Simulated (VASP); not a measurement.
A run of VASP 6.6.1 is set up as follows.

INCAR

```
SYSTEM = Re9C8
PREC     = Accurate       ! precision mode
ENCUT    = 520            ! plane-wave cutoff, eV
EDIFF    = 1E-6           ! SCF threshold, eV
ISMEAR   = 1              ! smearing method
SIGMA    = 0.1            ! smearing width, eV
LREAL    = .FALSE.        ! projectors in reciprocal space
LASPH    = .TRUE.         ! aspherical terms in the spheres
NELM     = 120            ! most SCF steps
ALGO     = Normal         ! electronic algorithm
ISIF     = 2              ! what is computed and relaxed
LWAVE    = .FALSE.        ! write WAVECAR
LCHARG   = .TRUE.         ! write CHGCAR
LDIPOL   = .TRUE.       
IDIPOL   = 3            
DIPOL    = 0.5 0.5 0.515
GGA      = PS             ! functional
IVDW     = 13             ! dispersion correction
LELF     = .TRUE.         ! ELF
LVHAR    = .TRUE.       
LVACPOTAV= .TRUE.       
NBANDS   = 62             ! bands
GGA_COMPAT= .FALSE.      
NELMDL   = -8
```

KPOINTS

```
regular mesh
0
G
  6 6 1
  0 0 0
```

File POSCAR:

```
Re9C8
1.0
    4.9137360254      0.0000000000      0.0000000000
   -2.4568680127      4.2554202255      0.0000000000
    0.0000000000      0.0000000000     29.3219827856
Re C
9 8
Direct
    0.6666666667      0.6666666667      0.3751451626
    0.3333333333      1.0000000000      0.3751451626
    0.0000000000      0.3333333333      0.3751451626
    0.3299818813      0.3333333333      0.4451433045
    0.0000000000      0.6633152146      0.4451433045
    0.6700181187      1.0033514521      0.4451433045
    0.6666666667      0.6666666667      0.5133700781
    0.3333333333      1.0000000000      0.5133700781
    0.0000000000      0.3333333333      0.5306188330
    0.1661688735      0.6653452821      0.5940856194
    0.1658430754      0.1671644599      0.5940856194
    0.6666666667      0.6666666667      0.5901752274
    0.6679880512      0.1674902580      0.5940856194
    0.3320119488      0.4995022068      0.5940856194
    0.3333333333      1.0000000000      0.5901752274
    0.8338311265      0.4991764087      0.5940856194
    0.8341569246      1.0013213845      0.5940856194
```

Potentials or basis: VASP PAW PBE potentials, release 64 (Re, C).

Command:

```bash
$ cat potpaw_PBE.64/Re/POTCAR potpaw_PBE.64/C/POTCAR > POTCAR
$ mpirun -np 1 vasp_std > vasp.out
```

(1) What does it give for the largest force?

(2) Predict the band gap on the k mesh.

(3) What does it give for the dispersion energy per atom?

Results:

(1) 0.341 eV/Å.

(2) zero (an odd number of electrons rules out a gap without spin polarisation).

(3) -0.193 eV.

Caveat: the PAW data sets were made with another functional, which shifts forces and pressure a little; spin-orbit coupling is left out, which moves the levels of the heavy elements.

Time and hardware: the PBEsol+D4 single point behind this (17 atoms in its input) took 29 min of wall time on one MPI rank of Intel Xeon Platinum 8488C (Sapphire Rapids). The host was shared with other jobs.
